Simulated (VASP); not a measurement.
# Hf3H2 (P-3m1) in VASP: single point with PBE

Aim: the single point of Hf3H2 with PBE.

All numbers are computed with VASP 6.6.1; they aren't measurements. Logs are shortened: lines on timing, memory, paths and dates and some standing lists are left out, and cuts for length are marked.

### 1 The cell of the first run

The structure is trigonal, space group P-3m1 (No. 164). Conventional cell: a = 3.718 Å, b = 3.718 Å, c = 5.785 Å, α = 90.00°, β = 90.00°, γ = 120.00°. Within 3.4 Å of Hf (site symmetry -3m) lie 6 H at 2.57 Å and 6 Hf at 2.97 Å. Hf (site symmetry 3m) has 4 H at 2.24 to 2.31 Å and 6 Hf at 2.72 to 2.97 Å within 3.0 Å. H (site symmetry 3m) has 7 Hf at 2.24 to 2.57 Å within 3.0 Å.

### 2 Single point, PBE

File INCAR:

```
SYSTEM = Hf3H2
PREC = Accurate
ENCUT = 500
EDIFF = 1E-6
ISMEAR = 0
SIGMA = 0.1
LREAL = .FALSE.
LASPH = .TRUE.
NELM = 120
ALGO = Normal
ISIF = 2
LWAVE = .FALSE.
LCHARG = .TRUE.
GGA = PE
LELF = .TRUE.
LVHAR = .TRUE.
NBANDS = 24
GGA_COMPAT = .FALSE.
```

File KPOINTS:

```
regular mesh
0
G
  6 6 4
  0 0 0
```

File POSCAR:

```
Hf3H2
1.0
    3.7181653255      0.0000000000      0.0000000000
   -1.8590826627      3.2200256273      0.0000000000
    0.0000000000      0.0000000000      5.7848612805
Hf H
3 2
Direct
    0.0000000000      0.0000000000      0.0000000000
    0.3333333333      0.6666666667      0.6450000000
    0.6666666667      0.3333333333      0.3550000000
    0.3333333333      0.6666666667      0.2450000000
    0.6666666667      0.3333333333      0.7550000000
```

Potentials or basis: VASP PAW PBE potentials, release 64 (Hf_pv, H).

On the command line:

```console
$ cat potpaw_PBE.64/Hf_pv/POTCAR potpaw_PBE.64/H/POTCAR > POTCAR
$ mpirun -np 1 vasp_std > vasp.out
```

OUTCAR:

```text
SYSTEM = Hf3H2
   PREC = Accurate
   ENCUT = 500
   EDIFF = 1E-6
   ISMEAR = 0
   LREAL = .FALSE.
   LASPH = .TRUE.
   NELM = 120
   ISIF = 2
   GGA = PE

 ion  position               nearest neighbor table
   1  0.000  0.000  0.000-   2 2.97   3 2.97   2 2.97   3 2.97   3 2.97   2 2.97
   2  0.333  0.667  0.645-   5 2.24   5 2.24   5 2.24   4 2.31   3 2.72   3 2.72   3 2.72   1 2.97
                             1 2.97   1 2.97
   3  0.667  0.333  0.355-   4 2.24   4 2.24   4 2.24   5 2.31   2 2.72   2 2.72   2 2.72   1 2.97
                             1 2.97   1 2.97
   4  0.333  0.667  0.245-   3 2.24   3 2.24   3 2.24   2 2.31
   5  0.667  0.333  0.755-   2 2.24   2 2.24   2 2.24   3 2.31

  LATTYP: Found a hexagonal cell.
 ALAT       =     3.7181653255
 C/A-ratio  =     1.5558375634

  Lattice vectors:

 A1 = (   3.7181653255,   0.0000000000,   0.0000000000)
 A2 = (  -1.8590826627,   3.2200256273,   0.0000000000)
 A3 = (   0.0000000000,   0.0000000000,   5.7848612805)

Analysis of symmetry for initial positions (statically):
=====================================================================
 Subroutine PRICEL returns:
 Original cell was already a primitive cell.

 Routine SETGRP: Setting up the symmetry group for a
 hexagonal supercell.

 Subroutine GETGRP returns: Found 12 space group operations
 (whereof 12 operations were pure point group operations)
 out of a pool of 24 trial point group operations.

The static configuration has the point symmetry D_3d.

Analysis of symmetry for dynamics (positions and initial velocities):
=====================================================================
 Subroutine PRICEL returns:
 Original cell was already a primitive cell.

 Routine SETGRP: Setting up the symmetry group for a
 hexagonal supercell.

 Subroutine GETGRP returns: Found 12 space group operations
 (whereof 12 operations were pure point group operations)
 out of a pool of 24 trial point group operations.

The dynamic configuration has the point symmetry D_3d.

 Subroutine INISYM returns: Found 12 space group operations
 (whereof 12 operations are pure point group operations),
 and found     1 'primitive' translations

----------------------------------------------------------------------------------------

                                     Primitive cell

[... 94 lines left out ...]
   NELM   =    120;   NELMIN=  2; NELMDL= -5     # of ELM steps
   EDIFF  = 0.1E-05   stopping-criterion for ELM
   LREAL  =      F    real-space projection
   EDIFFG = 0.1E-04   stopping-criterion for IOM
   NSW    =      0    number of steps for IOM
   IBRION =     -1    ionic relax: 0-MD 1-quasi-New 2-CG
   NFREE  =      0    steps in history (QN), initial steepest desc. (CG)
   ISIF   =      2    stress and relaxation
   ISYM   =      2    0-nonsym 1-usesym 2-fastsym
   POTIM  = 0.5000    time-step for ionic-motion
   TEBEG  =    0.0;   TEEND  =   0.0 temperature during run
   PSTRESS=    0.0 pullay stress
   NELECT =      32.0000    total number of electrons
   NUPDOWN=      -1.0000    fix difference up-down
   EMIN   =  10.00;   EMAX   =-10.00  energy-range for DOS
   EFERMI =   0.00;   METHOD = LEGACY
   ISMEAR =     0;   SIGMA  =   0.10  broadening in eV -4-tet -1-fermi 0-gaus
   EFERMI_NEDOS =   21; number of points for ismear=-14 and -15
   IALGO  =     38    algorithm
   IMIX   =      4    mixing-type and parameters
     AMIX     =   0.40;   BMIX     =  1.00
     AMIX_MAG =   1.60;   BMIX_MAG =  1.00
  volume/ion in A,a.u.               =      13.85        93.48
  Fermi-wavevector in a.u.,A,eV,Ry     =   1.265604  2.391645 21.793179  1.601753
  Thomas-Fermi vector in A             =   2.398848
   LORBIT       =      0    0 simple, 1 ext, 2 COOP (PROOUT), +10 PAW based schemes
   GGA     = PE    functional components
   LHFCALC =     F    Hartree Fock is set to
   AEXX    =    0.0000 exact exchange contribution
   IVDW    =     0    specifies the selected vdW correction
   LEPSILON=     F    determine dielectric tensor
   LRPA    =     F    only Hartree local field effects (RPA)
 non-spin polarized calculation
 Gauss-broadening in eV      SIGMA  =   0.10
  energy-cutoff  :      500.00
  volume of cell :       69.26
 maximum number of plane-waves:      1776
 NGX is ok and might be reduce to    28

 number of electron      32.0000000 magnetization

 Free energy of the ion-electron system (eV)
  ---------------------------------------------------
  ext. energy  EPLUGINS =         0.00000000
  ---------------------------------------------------
  free energy    TOTEN  =       -34.71456874 eV

  energy without entropy =      -34.70245681  energy(sigma->0) =      -34.70851278

 E-fermi :   4.9058     XC(G=0): -11.4285

 val. band max:        4.8550160238   @ k =   0.3333   0.1667   0.2500
 cond. band min:       4.9155551864   @ k =   0.1667   0.1667   0.5000
 fundamental gap:      0.0605391625
 Fermi energy:         4.9057850447

 k-point     1 :       0.0000    0.0000    0.0000
  band No.  band energies     occupation
      1     -25.7682      2.00000
      2     -25.5991      2.00000
      3     -25.5991      2.00000
      4     -25.5522      2.00000
      5     -25.3764      2.00000
      6     -25.3764      2.00000
[... 637 lines left out ...]
     23      10.0819      0.00000
     24      10.1236      0.00000

------------------------ aborting loop because EDIFF is reached ----------------------------------------

  FORCE on cell =-STRESS in cart. coord.  units (eV):
  Direction    XX          YY          ZZ          XY          YZ          ZX
  --------------------------------------------------------------------------------------
  -------------------------------------------------------------------------------------
  Total       -0.1335645     -0.1335645      7.4661159     -0.0000000      0.0000000      0.0000000
  in kB       -3.0897304     -3.0897304    172.7127239     -0.0000000      0.0000000      0.0000000
  external PRESSURE =      55.5110877 kB  Pullay stress =       0.0000000 kB

 VOLUME and BASIS-vectors are now :
 -----------------------------------------------------------------------------
  energy-cutoff  :      500.00
  volume of cell :       69.26
      direct lattice vectors                 reciprocal lattice vectors
     3.718165325  0.000000000  0.000000000     0.268949848  0.155278267  0.000000000
    -1.859082663  3.220025627  0.000000000     0.000000000  0.310556535  0.000000000
     0.000000000  0.000000000  5.784861281     0.000000000  0.000000000  0.172864992

 POSITION                                       TOTAL-FORCE (eV/Angst)
 -----------------------------------------------------------------------------------
      0.00000      0.00000      0.00000         0.000000      0.000000      0.000000
     -0.00000      2.14668      3.73124        -0.000000     -0.000000      2.309303
      1.85908      1.07334      2.05363         0.000000      0.000000     -2.309303
     -0.00000      2.14668      1.41729         0.000000      0.000000      0.214214
      1.85908      1.07334      4.36757         0.000000     -0.000000     -0.214214
 -----------------------------------------------------------------------------------
    total drift:                                0.000000      0.000000      0.000000

  FREE ENERGIE OF THE ION-ELECTRON SYSTEM (eV)
  ---------------------------------------------------
  free  energy   TOTEN  =       -34.7145687366 eV

  energy  without entropy=      -34.7024568146  energy(sigma->0) =      -34.70851278
```

OSZICAR:

```text
N       E                     dE             d eps       ncg     rms          rms(c)
DAV:   1     0.103645366389E+03    0.10365E+03   -0.16835E+04  1152   0.124E+03
DAV:   2    -0.308196256915E+02   -0.13446E+03   -0.12655E+03  1392   0.296E+02
DAV:   3    -0.359681458766E+02   -0.51485E+01   -0.49405E+01  1576   0.395E+01
DAV:   4    -0.360450799909E+02   -0.76934E-01   -0.76844E-01  1360   0.514E+00
DAV:   5    -0.360469970431E+02   -0.19171E-02   -0.19167E-02  1632   0.617E-01    0.639E+01
DAV:   6    -0.349783718947E+02    0.10686E+01   -0.23151E+00  1600   0.998E+00    0.380E+01
DAV:   7    -0.354071813641E+02   -0.42881E+00   -0.47425E+00  1520   0.118E+01    0.119E+01
DAV:   8    -0.347299966963E+02    0.67718E+00   -0.17234E+00  1488   0.782E+00    0.280E+00
DAV:   9    -0.347165204902E+02    0.13476E-01   -0.28285E-01  1464   0.265E+00    0.197E+00
DAV:  10    -0.347154456583E+02    0.10748E-02   -0.98077E-03  1408   0.583E-01    0.138E+00
DAV:  11    -0.347149814585E+02    0.46420E-03   -0.77083E-03  1488   0.620E-01    0.973E-01
DAV:  12    -0.347145959186E+02    0.38554E-03   -0.21998E-03  1424   0.254E-01    0.224E-01
DAV:  13    -0.347145656463E+02    0.30272E-04   -0.18084E-04  1504   0.105E-01    0.732E-02
DAV:  14    -0.347145690099E+02   -0.33635E-05   -0.34869E-05  1368   0.365E-02    0.157E-02
DAV:  15    -0.347145687366E+02    0.27328E-06   -0.15763E-06  1144   0.839E-03
   1 F= -.34714569E+02 E0= -.34708513E+02  d E =-.121119E-01
```

It took 44 s on 1 thread of Intel Xeon 8481C, shared host; peak memory 0.19 GiB.

What came out:

```yaml
Free_energy: -34.7146 eV
Pressure: 5.6 GPa
Largest_force: 2.309 eV/Å
Band_gap_on_the_k_mesh: zero (bands 16 and 17 overlap by 1.22 eV)
```

Forces on the atoms (eV/Å):
```
Hf   0.000  0.000  0.000
Hf   0.000  0.000  2.309
Hf   0.000  0.000 -2.309
H    0.000  0.000  0.214
H    0.000  0.000 -0.214
```

Stress tensor (GPa, compression positive):
```
-0.31  0.00  0.00
 0.00 -0.31  0.00
 0.00  0.00 17.27
```

Caveat: the stress differs along the axes, from -0 to 17 GPa; spin-orbit coupling is left out, which moves the levels of the heavy elements; forces of over 1 eV/Å act on the atoms, so gaps and moduli don't describe the material at rest.

The gap in the log of VASP goes by the Fermi energy; the results here count the filled bands.